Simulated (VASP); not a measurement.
# Al (Im-3m) in VASP: notebook

Aim: see how the results for Al move with the level of theory and the settings. Levels: LDA, PBEsol. Tasks: electric field gradients.

All numbers are computed with VASP 6.6.1; they aren't measurements. Logs are shortened: lines on timing, memory, paths and dates and some standing lists are left out, and cuts for length are marked.

**1. The cell of the first run**

Symmetry: Im-3m, No. 229, cubic system. Conventional cell: a = 3.236 Å, b = 3.236 Å, c = 3.236 Å, α = 90.00°, β = 90.00°, γ = 90.00°. Within 3.7 Å of Al (site symmetry m-3m) lie 14 Al at 2.80 to 3.24 Å.

**2. Electric field gradients, LDA**

INCAR reads:

```
SYSTEM = Al
ALGO     = Normal         ! electronic algorithm
EDIFF    = 1E-8           ! SCF threshold, eV
ENCUT    = 520            ! plane-wave cutoff, eV
GGA      = CA             ! functional
ISIF     = 2              ! what is computed and relaxed
ISMEAR   = -1             ! smearing method
LASPH    = .TRUE.         ! aspherical terms in the spheres
LCHARG   = .FALSE.        ! write CHGCAR
LEFG     = .TRUE.       
LREAL    = .FALSE.        ! projectors in reciprocal space
LWAVE    = .FALSE.        ! write WAVECAR
NBANDS   = 8              ! bands
NELM     = 100            ! most SCF steps
PREC     = Accurate       ! precision mode
SIGMA    = 0.05           ! smearing width, eV
```

KPOINTS reads:

```
k-points
0
G
  19 19 19
  0 0 0
```

POSCAR reads:

```
Al
1.0
   -1.6177882346      1.6177882346      1.6177882346
    1.6177882346     -1.6177882346      1.6177882346
    1.6177882346      1.6177882346     -1.6177882346
Al
1
Direct
    0.0000000000      0.0000000000      0.0000000000
```

Potentials or basis: VASP PAW LDA potentials, release 64 (Al).

The run is started by

```sh
$ cat potpaw_LDA.64/Al/POTCAR > POTCAR
$ mpirun -np 1 vasp_std > vasp.out
```

OUTCAR:

```text
SYSTEM = Al
   EDIFF = 1E-8
   ENCUT = 520
   GGA = CA
   ISIF = 2
   ISMEAR = -1
   LASPH = .TRUE.
   LREAL = .FALSE.
   NELM = 100
   PREC = Accurate

 ion  position               nearest neighbor table
   1  0.000  0.000  0.000-

  LATTYP: Found a body centered cubic cell.
 ALAT       =     3.2355764692

  Lattice vectors:

 A1 = (  -1.6177882346,   1.6177882346,   1.6177882346)
 A2 = (   1.6177882346,  -1.6177882346,   1.6177882346)
 A3 = (   1.6177882346,   1.6177882346,  -1.6177882346)

Analysis of symmetry for initial positions (statically):
=====================================================================
 Subroutine PRICEL returns:
 Original cell was already a primitive cell.

 Routine SETGRP: Setting up the symmetry group for a
 body centered cubic supercell.

 Subroutine GETGRP returns: Found 48 space group operations
 (whereof 48 operations were pure point group operations)
 out of a pool of 48 trial point group operations.

The static configuration has the point symmetry O_h .

Analysis of symmetry for dynamics (positions and initial velocities):
=====================================================================
 Subroutine PRICEL returns:
 Original cell was already a primitive cell.

 Routine SETGRP: Setting up the symmetry group for a
 body centered cubic supercell.

 Subroutine GETGRP returns: Found 48 space group operations
 (whereof 48 operations were pure point group operations)
 out of a pool of 48 trial point group operations.

The dynamic configuration has the point symmetry O_h .

 Subroutine INISYM returns: Found 48 space group operations
 (whereof 48 operations are pure point group operations),
 and found     1 'primitive' translations

----------------------------------------------------------------------------------------

                                     Primitive cell

  volume of cell :      16.9366

  direct lattice vectors                    reciprocal lattice vectors
    -1.617788235  1.617788235  1.617788235     0.000000000  0.309063936  0.309063936
     1.617788235 -1.617788235  1.617788235     0.309063936  0.000000000  0.309063936
     1.617788235  1.617788235 -1.617788235     0.309063936  0.309063936  0.000000000

  length of vectors
     2.802091418  2.802091418  2.802091418     0.437082410  0.437082410  0.437082410

  position of ions in fractional coordinates (direct lattice)
     0.000000000  0.000000000  0.000000000

  ion indices of the primitive-cell ions
   primitive index   ion index
                 1           1

----------------------------------------------------------------------------------------

 KPOINTS: k-points

Automatic generation of k-mesh.
 Grid dimensions read from file:
 generate k-points for:   19   19   19

 Generating k-lattice:

  Cartesian coordinates                     Fractional coordinates (reciprocal lattice)
     0.000000000  0.016266523  0.016266523     0.052631579  0.000000000  0.000000000
     0.016266523  0.000000000  0.016266523     0.000000000  0.052631579  0.000000000
     0.016266523  0.016266523  0.000000000     0.000000000  0.000000000  0.052631579

  Length of vectors
     0.023004337  0.023004337  0.023004337

  Shift w.r.t. Gamma in fractional coordinates (k-lattice)
     0.000000000  0.000000000  0.000000000

 Subroutine IBZKPT returns following result:
 ===========================================

 Found    220 irreducible k-points:

 Following reciprocal coordinates:
            Coordinates               Weight
  0.000000  0.000000  0.000000      1.000000
  0.052632  0.000000  0.000000     12.000000
  0.105263  0.000000  0.000000     12.000000
  0.157895  0.000000  0.000000     12.000000
  0.210526  0.000000  0.000000     12.000000
  0.263158  0.000000  0.000000     12.000000
[... 16 lines left out ...]
  0.263158  0.105263 -0.000000     48.000000
  0.315789  0.105263  0.000000     48.000000
 [... further k-points ...]
   k-points           NKPTS =    220   k-points in BZ     NKDIM =    220   number of bands    NBANDS=      8
   number of dos      NEDOS =    301   number of ions     NIONS =      1
   total plane-waves  NPLWV =  13824
   dimension x,y,z NGX =    24 NGY =   24 NGZ =   24
   dimension x,y,z NGXF=    48 NGYF=   48 NGZF=   48
   ions per type =               1
   NGX,Y,Z   is equivalent  to a cutoff of  14.24, 14.24, 14.24 a.u.
   NGXF,Y,Z  is equivalent  to a cutoff of  28.48, 28.48, 28.48 a.u.
 SYSTEM =  Al
   PREC   = accura    normal or accurate (medium, high low for compatibility)
   ISTART =      0    job   : 0-new  1-cont  2-samecut
   ICHARG =      2    charge: 1-file 2-atom 10-const
   ISPIN  =      1    spin polarized calculation?
   LNONCOLLINEAR =      F non collinear calculations
   LSORBIT =      F    spin-orbit coupling
   LASPH  =      T    aspherical Exc in radial PAW
   ENCUT  =  520.0 eV  38.22 Ry    6.18 a.u.   5.21  5.21  5.21*2*pi/ulx,y,z
   NELM   =    100;   NELMIN=  2; NELMDL= -5     # of ELM steps
   EDIFF  = 0.1E-07   stopping-criterion for ELM
   LREAL  =      F    real-space projection
   EDIFFG = 0.1E-06   stopping-criterion for IOM
   NSW    =      0    number of steps for IOM
   IBRION =     -1    ionic relax: 0-MD 1-quasi-New 2-CG
   NFREE  =      0    steps in history (QN), initial steepest desc. (CG)
   ISIF   =      2    stress and relaxation
   ISYM   =      2    0-nonsym 1-usesym 2-fastsym
   POTIM  = 0.5000    time-step for ionic-motion
   TEBEG  =    0.0;   TEEND  =   0.0 temperature during run
   PSTRESS=    0.0 pullay stress
   NELECT =       3.0000    total number of electrons
   NUPDOWN=      -1.0000    fix difference up-down
   EMIN   =  10.00;   EMAX   =-10.00  energy-range for DOS
   EFERMI =   0.00;   METHOD = LEGACY
   ISMEAR =    -1;   SIGMA  =   0.05  broadening in eV -4-tet -1-fermi 0-gaus
   EFERMI_NEDOS =   21; number of points for ismear=-14 and -15
   IALGO  =     38    algorithm
   IMIX   =      4    mixing-type and parameters
     AMIX     =   0.40;   BMIX     =  1.00
     AMIX_MAG =   1.60;   BMIX_MAG =  1.00
  volume/ion in A,a.u.               =      16.94       114.29
  Fermi-wavevector in a.u.,A,eV,Ry     =   0.919405  1.737424 11.501083  0.845306
  Thomas-Fermi vector in A             =   2.044595
   LORBIT       =      0    0 simple, 1 ext, 2 COOP (PROOUT), +10 PAW based schemes
   GGA     = CA    functional components
   LHFCALC =     F    Hartree Fock is set to
   AEXX    =    0.0000 exact exchange contribution
   IVDW    =     0    specifies the selected vdW correction
   LEPSILON=     F    determine dielectric tensor
   LRPA    =     F    only Hartree local field effects (RPA)
 non-spin polarized calculation
  energy-cutoff  :      520.00
  volume of cell :       16.94
 maximum number of plane-waves:       469
 NGX is ok and might be reduce to    24
   NGX = 11   NGY = 11   NGZ = 11

 number of electron       3.0000000 magnetization

 Free energy of the ion-electron system (eV)
  ---------------------------------------------------
  ext. energy  EPLUGINS =         0.00000000
  ---------------------------------------------------
  free energy    TOTEN  =        -4.08719757 eV

  energy without entropy =       -4.08375445  energy(sigma->0) =       -4.08547601

 E-fermi :   7.5355     XC(G=0): -10.2507

 val. band max:        7.4874605103   @ k =   0.3684   0.0000   0.0000
 cond. band min:       7.5432800503   @ k =  -0.3684   0.4211   0.1579
 fundamental gap:      0.0558195400
 Fermi energy:         7.5354826530

 k-point     1 :       0.0000    0.0000    0.0000
  band No.  band energies     occupation
      1      -3.3933      2.00000
      2      20.5644      0.00000
      3      20.5644      0.00000
      4      20.5644      0.00000
      5      21.5765      0.00000
      6      21.5765      0.00000
      7      21.5765      0.00000
      8      23.6086      0.00000

 k-point     2 :       0.0526    0.0000    0.0000
  band No.  band energies     occupation
      1      -3.3151      2.00000
      2      19.4352      0.00000
      3      19.8237      0.00000
      4      20.2490      0.00000
      5      21.3124      0.00000
      6      22.1359      0.00000
      7      22.4470      0.00000
      8      22.9040      0.00000

 k-point     3 :       0.1053    0.0000    0.0000
  band No.  band energies     occupation
      1      -3.0808      2.00000
      2      17.4948      0.00000
      3      18.8582      0.00000
      4      19.5269      0.00000
      5      20.6770      0.00000
      6      21.9034      0.00000
      7      22.9235      0.00000
      8      23.6536      0.00000
[... 210 lines left out ...]
 k-point    23 :       0.2632    0.1053   -0.0000
  band No.  band energies     occupation
      1      -0.3748      2.00000
      2       9.5108      0.00000
      3      13.5071      0.00000
      4      16.1133      0.00000
      5      19.4093      0.00000
      6      21.5373      0.00000
      7      23.9116      0.00000
      8      27.4726      0.00000

 k-point    24 :       0.3158    0.1053    0.0000
  band No.  band energies     occupation
      1       0.6177      2.00000
      2       7.7035      0.06715
      3      13.0886      0.00000
      4      15.7167      0.00000
      5      19.0114      0.00000
      6      21.3518      0.00000
      7      24.5992      0.00000
      8      28.2629      0.00000

 [... further k-points ...]
[... 5 lines left out ...]
  --------------------------------------------------------------------------------------
  -------------------------------------------------------------------------------------
  Total       -0.3062130     -0.3062130     -0.3062130      0.0000000      0.0000000      0.0000000
  in kB      -28.9673816    -28.9673816    -28.9673816      0.0000000      0.0000000      0.0000000
  external PRESSURE =     -28.9673816 kB  Pullay stress =       0.0000000 kB

 VOLUME and BASIS-vectors are now :
 -----------------------------------------------------------------------------
  energy-cutoff  :      520.00
  volume of cell :       16.94
      direct lattice vectors                 reciprocal lattice vectors
    -1.617788235  1.617788235  1.617788235     0.000000000  0.309063936  0.309063936
     1.617788235 -1.617788235  1.617788235     0.309063936  0.000000000  0.309063936
     1.617788235  1.617788235 -1.617788235     0.309063936  0.309063936  0.000000000

 POSITION                                       TOTAL-FORCE (eV/Angst)
 -----------------------------------------------------------------------------------
      0.00000      0.00000      0.00000         0.000000      0.000000      0.000000
 -----------------------------------------------------------------------------------
    total drift:                                0.000000      0.000000      0.000000

  FREE ENERGIE OF THE ION-ELECTRON SYSTEM (eV)
  ---------------------------------------------------
  free  energy   TOTEN  =        -4.0871975689 eV

  energy  without entropy=       -4.0837544495  energy(sigma->0) =       -4.08547601

 Electric field gradients (V/A^2)
---------------------------------------------------------------------
 ion       V_xx      V_yy      V_zz      V_xy      V_xz      V_yz
---------------------------------------------------------------------
   1      -0.000    -0.000     0.000     0.000     0.000     0.000
---------------------------------------------------------------------

 Electric field gradients after diagonalization (V/A^2)
 (convention: |V_zz| > |V_xx| > |V_yy|)
----------------------------------------------------------------------
 ion       V_xx      V_yy      V_zz     asymmetry (V_yy - V_xx)/ V_zz
----------------------------------------------------------------------
   1      -0.000    -0.000     0.000       0.000
----------------------------------------------------------------------

           NMR quadrupolar parameters

 Cq : quadrupolar parameter    Cq=e*Q*V_zz/h
 eta: asymmetry parameters     (V_yy - V_xx)/ V_zz
 Q  : nuclear electric quadrupole moment in mb (millibarn)
----------------------------------------------------------------------
 ion       Cq(MHz)       eta       Q (mb)
----------------------------------------------------------------------
   1       0.000       0.000       1.000
----------------------------------------------------------------------
```

Run time: 12 s. Hardware: 1 thread of Intel Xeon Platinum 8488C (Sapphire Rapids), shared host; peak memory 0.13 GiB.

What came out:

```yaml
Free_energy: -4.0872 eV
Pressure: -2.9 GPa
```

Levels at points of the mesh, in eV from the Fermi level:
| k point | band 1 | band 2 | band 3 | band 4 |
| --- | --- | --- | --- | --- |
| (0.00, 0.00, 0.00) | -10.93 | 13.03 | 13.03 | 13.03 |

Caveat: without QUAD_EFG the Cq values of the log hold for a quadrupole moment of 1 mb, not for the nuclei.

(Part 1 of 2 ends here.)
